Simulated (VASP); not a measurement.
# Ga2FeN2 (P4/mmm) in VASP: single point with PBE

Aim: the single point of Ga2FeN2 with PBE.

All numbers are computed with VASP 6.6.1; they aren't measurements. Logs are shortened: lines on timing, memory, paths and dates and some standing lists are left out, and cuts for length are marked.

### Step 1. The cell of the first run

The structure is tetragonal, space group P4/mmm (No. 123). Conventional cell: a = 4.739 Å, b = 4.739 Å, c = 4.803 Å, α = 90.00°, β = 90.00°, γ = 90.00°. Within 3.1 Å of Ga (site symmetry mmm) lie 2 Fe at 2.37 Å and 4 N at 2.99 Å. Within 2.4 Å of Fe (site symmetry 4/mmm) lie 2 N at 1.83 Å and 4 Ga at 2.37 Å. Within 1.5 Å of N (site symmetry 4mm) lie 1 N at 1.15 Å.

### Step 2. Single point, PBE (21.57 Å³/atom)

INCAR

```
SYSTEM = Ga2FeN2
ALGO     = Normal         ! electronic algorithm
EDIFF    = 1E-6           ! SCF threshold, eV
ENCUT    = 1330           ! plane-wave cutoff, eV
GGA      = PE             ! functional
GGA_COMPAT= .FALSE.      
ISIF     = 2              ! what is computed and relaxed
ISMEAR   = 0              ! smearing method
LASPH    = .TRUE.         ! aspherical terms in the spheres
LCHARG   = .TRUE.         ! write CHGCAR
LELF     = .TRUE.         ! ELF
LREAL    = .FALSE.        ! projectors in reciprocal space
LVHAR    = .TRUE.       
LWAVE    = .FALSE.        ! write WAVECAR
NBANDS   = 34             ! bands
NELM     = 120            ! most SCF steps
PREC     = Accurate       ! precision mode
SIGMA    = 0.1            ! smearing width, eV
```

KPOINTS

```
k-points
0
G
  8 8 6
  0 0 0
```

POSCAR

```
Ga2FeN2
1.0
    4.7391868093      0.0000000000      0.0000000000
    0.0000000000      4.7391868093      0.0000000000
    0.0000000000      0.0000000000      4.8029907304
Ga Fe N
2 1 2
Direct
    0.0000000000      0.5000000000      0.5000000000
    0.5000000000      0.0000000000      0.5000000000
    0.0000000000      0.0000000000      0.5000000000
    0.0000000000      0.0000000000      0.8800874608
    0.0000000000      0.0000000000      0.1199125392
```

Potentials or basis: VASP PAW PBE potentials, release 64 (Ga_d, Fe_sv, N_h).

Command:

```console
$ cat potpaw_PBE.64/Ga_d/POTCAR potpaw_PBE.64/Fe_sv/POTCAR potpaw_PBE.64/N_h/POTCAR > POTCAR
$ mpirun -np 1 vasp_std > vasp.out
```

OUTCAR:

```text
SYSTEM = Ga2FeN2
   EDIFF = 1E-6
   ENCUT = 1330
   GGA = PE
   ISIF = 2
   ISMEAR = 0
   LASPH = .TRUE.
   LREAL = .FALSE.
   NELM = 120
   PREC = Accurate

 ion  position               nearest neighbor table
   1  0.000  0.500  0.500-   3 2.37   3 2.37
   2  0.500  0.000  0.500-   3 2.37   3 2.37
   3  0.000  0.000  0.500-   4 1.83   5 1.83   1 2.37   2 2.37   1 2.37   2 2.37
   4  0.000  0.000  0.880-   5 1.15   3 1.83
   5  0.000  0.000  0.120-   4 1.15   3 1.83

  LATTYP: Found a simple tetragonal cell.
 ALAT       =     4.7391868093
 C/A-ratio  =     1.0134630526

  Lattice vectors:

 A1 = (   4.7391868093,   0.0000000000,   0.0000000000)
 A2 = (   0.0000000000,   4.7391868093,   0.0000000000)
 A3 = (   0.0000000000,   0.0000000000,   4.8029907304)

Analysis of symmetry for initial positions (statically):
=====================================================================
 Subroutine PRICEL returns:
 Original cell was already a primitive cell.

 Routine SETGRP: Setting up the symmetry group for a
 simple tetragonal supercell.

 Subroutine GETGRP returns: Found 16 space group operations
 (whereof 16 operations were pure point group operations)
 out of a pool of 16 trial point group operations.

The static configuration has the point symmetry D_4h.

Analysis of symmetry for dynamics (positions and initial velocities):
=====================================================================
 Subroutine PRICEL returns:
 Original cell was already a primitive cell.

 Routine SETGRP: Setting up the symmetry group for a
 simple tetragonal supercell.

 Subroutine GETGRP returns: Found 16 space group operations
 (whereof 16 operations were pure point group operations)
 out of a pool of 16 trial point group operations.

The dynamic configuration has the point symmetry D_4h.

 Subroutine INISYM returns: Found 16 space group operations
 (whereof 16 operations are pure point group operations),
 and found     1 'primitive' translations

----------------------------------------------------------------------------------------

                                     Primitive cell

  volume of cell :     107.8747

  direct lattice vectors                    reciprocal lattice vectors
     4.739186809  0.000000000  0.000000000     0.211006664  0.000000000  0.000000000
     0.000000000  4.739186809  0.000000000     0.000000000  0.211006664  0.000000000
     0.000000000  0.000000000  4.802990730     0.000000000  0.000000000  0.208203608

  length of vectors
     4.739186809  4.739186809  4.802990730     0.211006664  0.211006664  0.208203608

  position of ions in fractional coordinates (direct lattice)
     0.000000000  0.500000000  0.500000000
     0.500000000  0.000000000  0.500000000
     0.000000000  0.000000000  0.500000000
     0.000000000  0.000000000  0.880087461
     0.000000000  0.000000000  0.119912539

  ion indices of the primitive-cell ions
   primitive index   ion index
                 1           1
                 2           2
                 3           3
                 4           4
                 5           5

----------------------------------------------------------------------------------------

 KPOINTS: k-points

Automatic generation of k-mesh.
 Grid dimensions read from file:
 generate k-points for:    8    8    6

 Generating k-lattice:

  Cartesian coordinates                     Fractional coordinates (reciprocal lattice)
     0.026375833  0.000000000  0.000000000     0.125000000  0.000000000  0.000000000
     0.000000000  0.026375833  0.000000000     0.000000000  0.125000000  0.000000000
     0.000000000  0.000000000  0.034700601     0.000000000  0.000000000  0.166666667

  Length of vectors
     0.026375833  0.026375833  0.034700601

  Shift w.r.t. Gamma in fractional coordinates (k-lattice)
     0.000000000  0.000000000  0.000000000

 Subroutine IBZKPT returns following result:
 ===========================================

 Found     60 irreducible k-points:

 Following reciprocal coordinates:
            Coordinates               Weight
  0.000000  0.000000  0.000000      1.000000
  0.125000  0.000000  0.000000      4.000000
  0.250000  0.000000  0.000000      4.000000
  0.375000  0.000000  0.000000      4.000000
  0.500000  0.000000  0.000000      2.000000
  0.125000  0.125000  0.000000      4.000000
[... 16 lines left out ...]
  0.375000  0.125000  0.166667     16.000000
  0.500000  0.125000  0.166667      8.000000
 [... further k-points ...]
   k-points           NKPTS =     60   k-points in BZ     NKDIM =     60   number of bands    NBANDS=     34
   number of dos      NEDOS =    301   number of ions     NIONS =      5
   total plane-waves  NPLWV = 188160
   dimension x,y,z NGX =    56 NGY =   56 NGZ =   60
   dimension x,y,z NGXF=   112 NGYF=  112 NGZF=  120
   ions per type =               2   1   2
   NGX,Y,Z   is equivalent  to a cutoff of  19.64, 19.64, 20.77 a.u.
   NGXF,Y,Z  is equivalent  to a cutoff of  39.29, 39.29, 41.54 a.u.
 SYSTEM =  Ga2FeN2
   PREC   = accura    normal or accurate (medium, high low for compatibility)
   ISTART =      0    job   : 0-new  1-cont  2-samecut
   ICHARG =      2    charge: 1-file 2-atom 10-const
   ISPIN  =      1    spin polarized calculation?
   LNONCOLLINEAR =      F non collinear calculations
   LSORBIT =      F    spin-orbit coupling
   LASPH  =      T    aspherical Exc in radial PAW
   ENCUT  = 1330.0 eV  97.75 Ry    9.89 a.u.  14.09 14.09 14.28*2*pi/ulx,y,z
   NELM   =    120;   NELMIN=  2; NELMDL= -5     # of ELM steps
   EDIFF  = 0.1E-05   stopping-criterion for ELM
   LREAL  =      F    real-space projection
   EDIFFG = 0.1E-04   stopping-criterion for IOM
   NSW    =      0    number of steps for IOM
   IBRION =     -1    ionic relax: 0-MD 1-quasi-New 2-CG
   NFREE  =      0    steps in history (QN), initial steepest desc. (CG)
   ISIF   =      2    stress and relaxation
   ISYM   =      2    0-nonsym 1-usesym 2-fastsym
   POTIM  = 0.5000    time-step for ionic-motion
   TEBEG  =    0.0;   TEEND  =   0.0 temperature during run
   PSTRESS=    0.0 pullay stress
   NELECT =      52.0000    total number of electrons
   NUPDOWN=      -1.0000    fix difference up-down
   EMIN   =  10.00;   EMAX   =-10.00  energy-range for DOS
   EFERMI =   0.00;   METHOD = LEGACY
   ISMEAR =     0;   SIGMA  =   0.10  broadening in eV -4-tet -1-fermi 0-gaus
   EFERMI_NEDOS =   21; number of points for ismear=-14 and -15
   IALGO  =     38    algorithm
   IMIX   =      4    mixing-type and parameters
     AMIX     =   0.40;   BMIX     =  1.00
     AMIX_MAG =   1.60;   BMIX_MAG =  1.00
  volume/ion in A,a.u.               =      21.57       145.59
  Fermi-wavevector in a.u.,A,eV,Ry     =   1.283619  2.425688 22.418017  1.647678
  Thomas-Fermi vector in A             =   2.415861
   LORBIT       =      0    0 simple, 1 ext, 2 COOP (PROOUT), +10 PAW based schemes
   GGA     = PE    functional components
   LHFCALC =     F    Hartree Fock is set to
   AEXX    =    0.0000 exact exchange contribution
   IVDW    =     0    specifies the selected vdW correction
   LEPSILON=     F    determine dielectric tensor
   LRPA    =     F    only Hartree local field effects (RPA)
 non-spin polarized calculation
 Gauss-broadening in eV      SIGMA  =   0.10
  energy-cutoff  :     1330.00
  volume of cell :      107.87
 maximum number of plane-waves:     11920
   NGX = 29   NGY = 29   NGZ = 29

 number of electron      52.0000000 magnetization

 Free energy of the ion-electron system (eV)
  ---------------------------------------------------
  ext. energy  EPLUGINS =         0.00000000
  ---------------------------------------------------
  free energy    TOTEN  =       -30.57387859 eV

  energy without entropy =      -30.57049341  energy(sigma->0) =      -30.57218600

 E-fermi :   3.3440     XC(G=0):  -8.3447

 val. band max:        3.2652757895   @ k =   0.2500   0.0000   0.1667
 cond. band min:       3.3512411204   @ k =   0.2500   0.0000   0.5000
 fundamental gap:      0.0859653309
 Fermi energy:         3.3440237272

 k-point     1 :       0.0000    0.0000    0.0000
  band No.  band energies     occupation
      1     -84.0175      2.00000
      2     -50.5159      2.00000
      3     -49.9185      2.00000
      4     -49.9185      2.00000
      5     -20.2066      2.00000
      6     -12.0457      2.00000
[... 26 lines left out ...]
     33       6.9030      0.00000
     34       8.0377      0.00000

 k-point     2 :       0.1250    0.0000    0.0000
  band No.  band energies     occupation
      1     -84.0175      2.00000
      2     -50.5159      2.00000
      3     -49.9186      2.00000
      4     -49.9185      2.00000
      5     -20.2061      2.00000
      6     -12.0431      2.00000
[... 26 lines left out ...]
     33       6.9831      0.00000
     34       7.6772      0.00000

 k-point     3 :       0.2500    0.0000    0.0000
  band No.  band energies     occupation
      1     -84.0175      2.00000
      2     -50.5159      2.00000
      3     -49.9187      2.00000
      4     -49.9185      2.00000
      5     -20.2049      2.00000
      6     -12.0361      2.00000
[... 26 lines left out ...]
     33       7.1257      0.00000
     34       7.2295      0.00000

 k-point     4 :       0.3750    0.0000    0.0000
  band No.  band energies     occupation
      1     -84.0176      2.00000
      2     -50.5159      2.00000
      3     -49.9188      2.00000
      4     -49.9185      2.00000
      5     -20.2037      2.00000
      6     -12.0265      2.00000
[... 26 lines left out ...]
     33       7.2564      0.00000
     34       7.7120      0.00000

 k-point     5 :       0.5000    0.0000    0.0000
  band No.  band energies     occupation
      1     -84.0176      2.00000
      2     -50.5159      2.00000
      3     -49.9189      2.00000
      4     -49.9185      2.00000
      5     -20.2032      2.00000
      6     -12.0166      2.00000
[... 621 lines left out ...]
 k-point    22 :       0.2500    0.1250    0.1667
  band No.  band energies     occupation
      1     -84.0175      2.00000
      2     -50.5159      2.00000
      3     -49.9187      2.00000
      4     -49.9186      2.00000
      5     -20.1933      2.00000
      6     -12.0344      2.00000
[... 26 lines left out ...]
     33       6.7093      0.00000
     34       8.3732      0.00000

 k-point    23 :       0.3750    0.1250    0.1667
  band No.  band energies     occupation
      1     -84.0176      2.00000
      2     -50.5159      2.00000
      3     -49.9188      2.00000
      4     -49.9186      2.00000
      5     -20.1922      2.00000
      6     -12.0258      2.00000
[... 26 lines left out ...]
     33       6.8624      0.00000
     34       8.1882      0.00000

 k-point    24 :       0.5000    0.1250    0.1667
  band No.  band energies     occupation
      1     -84.0176      2.00000
      2     -50.5159      2.00000
      3     -49.9189      2.00000
      4     -49.9186      2.00000
      5     -20.1917      2.00000
      6     -12.0166      2.00000
[... 26 lines left out ...]
     33       6.8052      0.00000
     34       8.1621      0.00000

 [... further k-points ...]
[... 5 lines left out ...]
  --------------------------------------------------------------------------------------
  -------------------------------------------------------------------------------------
  Total       -1.0687813     -1.0687813     -1.2197654      0.0000000     -0.0000000      0.0000000
  in kB      -15.8737682    -15.8737682    -18.1162157      0.0000000     -0.0000000      0.0000000
  external PRESSURE =     -16.6212507 kB  Pullay stress =       0.0000000 kB

 VOLUME and BASIS-vectors are now :
 -----------------------------------------------------------------------------
  energy-cutoff  :     1330.00
  volume of cell :      107.87
      direct lattice vectors                 reciprocal lattice vectors
     4.739186809  0.000000000  0.000000000     0.211006664  0.000000000  0.000000000
     0.000000000  4.739186809  0.000000000     0.000000000  0.211006664  0.000000000
     0.000000000  0.000000000  4.802990730     0.000000000  0.000000000  0.208203608

 POSITION                                       TOTAL-FORCE (eV/Angst)
 -----------------------------------------------------------------------------------
      0.00000      2.36959      2.40150         0.000000      0.000000      0.000000
      2.36959      0.00000      2.40150         0.000000      0.000000      0.000000
      0.00000      0.00000      2.40150         0.000000      0.000000      0.000000
      0.00000      0.00000      4.22705         0.000000      0.000000     -0.091409
      0.00000      0.00000      0.57594        -0.000000     -0.000000      0.091409
 -----------------------------------------------------------------------------------
    total drift:                                0.000000      0.000000     -0.000000

  FREE ENERGIE OF THE ION-ELECTRON SYSTEM (eV)
  ---------------------------------------------------
  free  energy   TOTEN  =       -30.5738785948 eV

  energy  without entropy=      -30.5704934117  energy(sigma->0) =      -30.57218600
```

It took 15 min on 1 thread of Intel Xeon Platinum 8488C (Sapphire Rapids), shared host; peak memory 1.1 GiB.

What came out:

- Free energy: -30.5739 eV
- Pressure: -1.7 GPa
- Largest force: 0.091 eV/Å
- Band gap on the k mesh: zero (bands 26 and 27 overlap by 1.30 eV)

Forces on the atoms (eV/Å):
```
Ga   0.000  0.000  0.000
Ga   0.000  0.000  0.000
Fe   0.000  0.000  0.000
N    0.000  0.000 -0.091
N    0.000  0.000  0.091
```

Caveat: the run has no spin polarisation. Spin polarisation is off, so any magnetic state and its effect on volume and gap are missing.

The gap in the log of VASP goes by the Fermi energy; the results here count the filled bands.